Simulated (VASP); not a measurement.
Set up this calculation in VASP 6.6.1, as the native input.

```
Task                   : single point
Functional             : PBE
Potentials or basis    : VASP PAW PBE potentials, release 64 (Cd, S)
Cutoff                 : 500 eV
k mesh                 : 4 × 4 × 2
Occupations            : gaussian, width 0.1 eV
Spin                   : no spin polarisation
Dipole correction      : no
Further INCAR settings : ALGO = Normal; EDIFF = 1e-06; NBANDS = 39
```

The structure of Cd2S lies in POSCAR:

```
Cd2S
1.0
    3.9474365637      0.0000000000      0.0000000000
    0.0000000000      3.9474365637      0.0000000000
    0.0000000000      0.0000000000      8.8746476209
Cd S
4 2
Direct
    0.0000000000      0.5000000000      0.6366769819
    0.5000000000      0.0000000000      0.3633230181
    0.0000000000      0.0000000000      0.0000000000
    0.5000000000      0.5000000000      0.0000000000
    0.0000000000      0.5000000000      0.3343527053
    0.5000000000      0.0000000000      0.6656472947
```

The cell was generated, and may not be a known phase.

One way to write it, as run:

INCAR

```
PREC     = Accurate       # precision mode
ENCUT    = 500            # plane-wave cutoff, eV
EDIFF    = 1E-6           # SCF threshold, eV
ISMEAR   = 0              # smearing method
SIGMA    = 0.1            # smearing width, eV
LREAL    = False          # projectors in reciprocal space
LASPH    = True           # aspherical terms in the spheres
NELM     = 120            # most SCF steps
ALGO     = Normal         # electronic algorithm
ISIF     = 2              # what is computed and relaxed
LWAVE    = False          # write WAVECAR
LCHARG   = True           # write CHGCAR
GGA      = PE             # functional
LELF     = True           # ELF
LVHAR    = True         
NBANDS   = 39             # bands
GGA_COMPAT= False
```

KPOINTS

```
regular mesh
0
Gamma
  4 4 2
```

Potentials or basis: VASP PAW PBE potentials, release 64 (Cd, S).

The run is started by

```bash
$ cat potpaw_PBE.64/Cd/POTCAR potpaw_PBE.64/S/POTCAR > POTCAR
$ mpirun -np 1 vasp_std > vasp.out
```

It gave:

```json
{
  "Pressure": "0.7 GPa",
  "Largest force": "0.076 eV/Å",
  "Band gap on the k mesh": "zero (bands 30 and 31 overlap by 0.86 eV)"
}
```

Caveat: the k points lie up to 0.40 Å⁻¹ apart, too coarse for converged energies and pressures of a metal.

Wall time 74 s on 1 thread of Intel(R) Xeon(R) Processor (Emerald Rapids), with other jobs on the host, peak memory 0.25 GiB.
